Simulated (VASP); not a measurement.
Runs of VASP 6.6.1 on Cu. The structure is that of space group Im-3m (No. 229), or close to it. The cells are those of the table. This isn't the form of Cu at room conditions, which is fcc.

```tsv
task	cell	k mesh	cutoff (eV)	smearing	gap on the mesh (eV)	pressure (GPa)	relaxed volume (Å³/atom)
relaxation of cell and atoms	relaxed from a = 2.498 Å, angles 109.5°, 1 atom	28 × 28 × 28	600	fermi-dirac 0.15 eV	none	0.0	12.06
single point	a = 2.498 Å, angles 109.5°, 1 atom	26 × 26 × 26	520	gaussian 0.1 eV	none	0.6	-
single point	a = 2.499 Å, angles 109.5°, 1 atom	28 × 28 × 28	520	fermi-dirac 0.15 eV	none	0.5	-
relaxation of cell and atoms	relaxed from a = 2.496 Å, angles 109.5°, 1 atom	26 × 26 × 26	600	gaussian 0.1 eV	none	0.0	(a)
```

Alike in all rows: potentials or basis VASP PAW PBE potentials, release 64 (Cu); no spin polarisation.

Problem. Estimate the missing entries.

Solution. (a) 12.05.

A gap of «none» marks levels without a gap at the run's occupations.

Wall-clock times: PBE single point (2 runs), 33 to 35 s each; PBE cell relaxation (2 runs), 54 s to 2.1 min each. They ran on one MPI rank of Intel Xeon 6975P-C (Granite Rapids). Launch command: `mpirun -np 1 vasp_std > vasp.out`. Each time covers all that its run computed. The hosts were shared with other jobs.
